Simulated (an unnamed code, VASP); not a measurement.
# Mo3F: VASP beside the unnamed code

Contents of INCAR:

```
SYSTEM = Mo3F
PREC     = Accurate       ! precision mode
ENCUT    = 520            ! plane-wave cutoff, eV
EDIFF    = 1E-6           ! SCF threshold, eV
ISMEAR   = 0              ! smearing method
SIGMA    = 0.1            ! smearing width, eV
LREAL    = .FALSE.        ! projectors in reciprocal space
LASPH    = .TRUE.         ! aspherical terms in the spheres
NELM     = 150            ! most SCF steps
ALGO     = Normal         ! electronic algorithm
ISIF     = 2              ! what is computed and relaxed
LWAVE    = .FALSE.        ! write WAVECAR
LCHARG   = .TRUE.         ! write CHGCAR
ISPIN    = 2              ! spin polarisation
MAGMOM   = 0 0 0 1        ! initial moments
LORBIT   = 11             ! projections on sites
LMAXMIX  = 4              ! l up to which the mixer works
LDIPOL   = .TRUE.       
IDIPOL   = 3            
DIPOL    = 0.5 0.5 0.336
GGA      = PE             ! functional
LELF     = .TRUE.         ! ELF
LVHAR    = .TRUE.       
LVACPOTAV= .TRUE.       
NBANDS   = 36             ! bands
```

KPOINTS

```
Automatic mesh
0
G
  10 10 1
  0 0 0
```

File POSCAR:

```
Mo3F
1.0
    2.7370203482      0.0000000000      0.0000000000
   -0.9123401161      2.5804875313      0.0000000000
    0.0000000000      0.0000000000     21.3082144315
Mo F
3 1
Direct
    0.5000000000      0.5000000000      0.1877210319
    0.0000000000      0.0000000000      0.2888163121
    0.5000000000      0.5000000000      0.3899066465
    0.5000000000      0.5000000000      0.4790741366
```

Input for the unnamed code:

```yaml
crystal:
  lattice:
    - [2.7370203482, 0.0, 0.0]
    - [-0.9123401161, 2.5804875313, 0.0]
    - [0.0, 0.0, 21.3082144315]
  atoms:
    - { symbol: Mo, position: [0.5, 0.5, 0.1877210319] }
    - { symbol: Mo, position: [0.0, 0.0, 0.2888163121] }
    - { symbol: Mo, position: [0.5, 0.5, 0.3899066465] }
    - { symbol: F, position: [0.5, 0.5, 0.4790741366], spin: 1.0 }
basis:
  ecutwfc: 420
kpoints:
  mp_grid: { grid: [10, 10, 1] }
hamiltonian:
  xc: pbe
scf:
  occupations: { method: gaussian, width: 0.1 }
output:
  forces: true
  eigenvalues: true
  populations: true
magnetization:
  spin_polarized: true
efield:
  axis: 3
  dipole_correction: true
  ramp_width: 0.04
```

Alike in both runs: task single point; functional PBE; k mesh 10 × 10 × 1; occupations gaussian, width 0.1 eV; collinear spin.

|  | VASP | unnamed code |
| --- | --- | --- |
| version | VASP 6.6.1 | unnamed code |
| potentials or method | VASP PAW PBE potentials, release 64 (Mo_sv, F) | scalar-relativistic, plane waves, PAW |
| plane-wave cutoff (eV) | 520 | 420 |
| valence electrons in the cell | 49 | 49 |

|  | VASP | unnamed code | unnamed code less VASP |
| --- | --- | --- | --- |
| gap on the k mesh at the Fermi level (eV) | none | none | - |
| rms of the force components (eV/Å) | 0.578 | 0.623 | +0.0457 |
| net moment per atom (μB) | 0.00 | 0.00 | 0.000 |
| work function, face that differs most (eV) | 8.18 | 8.13 | -0.044 |

Atom by atom the forces differ by 0.056 eV/Å (rms over components). A gap of «none» marks a metal or a gap that the smearing closes. The unnamed code's warnings: seeded moment not kept.

Time and hardware:

- unnamed code: 46 s of wall time on 1 thread of an Arm Neoverse V1, started by `dft run input.yaml --threads 1 --pin off --max-ram 3072MiB --backend cpu --events-out ev --progress --plain --runs-dir out`.

Each time is that of a single run on a host shared with other jobs, which can slow it. A time includes anything else that the run computed. The unnamed code was a development build. These times show the scale of the cost.
